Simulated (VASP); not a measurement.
Here is a VASP 6.6.1 calculation.

File INCAR:

```
ALGO     = Normal         # electronic algorithm
EDIFF    = 1E-6           # SCF threshold, eV
EDIFFG   = -0.04          # ionic threshold
ENCUT    = 600            # plane-wave cutoff, eV
GGA      = PE             # functional
IBRION   = 2              # ionic algorithm
ISIF     = 3              # what is computed and relaxed
ISMEAR   = 0              # smearing method
LASPH    = T              # aspherical terms in the spheres
LCHARG   = F              # write CHGCAR
LREAL    = F              # projectors in reciprocal space
LWAVE    = F              # write WAVECAR
NELM     = 100            # most SCF steps
NSW      = 90             # ionic steps
PREC     = Accurate       # precision mode
SIGMA    = 0.1            # smearing width, eV
```

Contents of KPOINTS:

```
k-points
0
Gamma
  4 4 4
```

POSCAR

```
CaSc2N2
1.0
    6.5256454834      0.0000000000      0.0000000000
    0.0000000000      6.5256454834      0.0000000000
    0.0000000000      0.0000000000      3.7441336702
Ca Sc N
2 4 4
Direct
    0.0000000000      0.0000000000      0.0000000000
    0.5000000000      0.5000000000      0.0000000000
    0.1783600000      0.6783600000      0.5000000000
    0.3216400000      0.1783600000      0.5000000000
    0.8216400000      0.3216400000      0.5000000000
    0.6783600000      0.8216400000      0.5000000000
    0.3786800000      0.8786800000      0.0000000000
    0.1213200000      0.3786800000      0.0000000000
    0.6213200000      0.1213200000      0.0000000000
    0.8786800000      0.6213200000      0.0000000000
```

Potentials or basis: VASP PAW PBE potentials, release 64 (Ca_sv, Sc_sv, N).

Launch:

```sh
$ cat potpaw_PBE.64/Ca_sv/POTCAR potpaw_PBE.64/Sc_sv/POTCAR potpaw_PBE.64/N/POTCAR > POTCAR
$ mpirun -np 1 vasp_std > vasp.out
```

Q: Predict the space group after relaxing (to 0.1 Å).

A: P4/mbm (No. 127).

Q: What does it give for the band gap on the k mesh?

A: Zero (bands 42 and 43 overlap by 0.50 eV).

Final structure:
```cif
data_structure
_symmetry_space_group_name_H-M 'P 1'
_symmetry_Int_Tables_number 1
_cell_length_a 6.4612
_cell_length_b 6.4612
_cell_length_c 3.2629
_cell_angle_alpha 90.000
_cell_angle_beta 90.000
_cell_angle_gamma 90.000
_cell_volume 136.22
loop_
_atom_site_label
_atom_site_type_symbol
_atom_site_fract_x
_atom_site_fract_y
_atom_site_fract_z
_atom_site_occupancy
Ca1 Ca 0.00000 0.00000 0.00000 1
Ca2 Ca 0.50000 0.50000 0.00000 1
Sc1 Sc 0.15805 0.65805 0.50000 1
Sc2 Sc 0.34195 0.15805 0.50000 1
Sc3 Sc 0.84195 0.34195 0.50000 1
Sc4 Sc 0.65805 0.84195 0.50000 1
N1 N 0.33682 0.83682 0.00000 1
N2 N 0.16318 0.33682 0.00000 1
N3 N 0.66318 0.16318 0.00000 1
N4 N 0.83682 0.66318 0.00000 1
```

Caveat: the k points lie up to 0.48 Å⁻¹ apart in the final cell, too coarse for converged energies and pressures of a metal.

The PBE cell relaxation behind this (10 atoms in its input) needed 14 min of wall time on one MPI rank of Intel Xeon 6975P-C (Granite Rapids). The host was shared, so the time is rough.
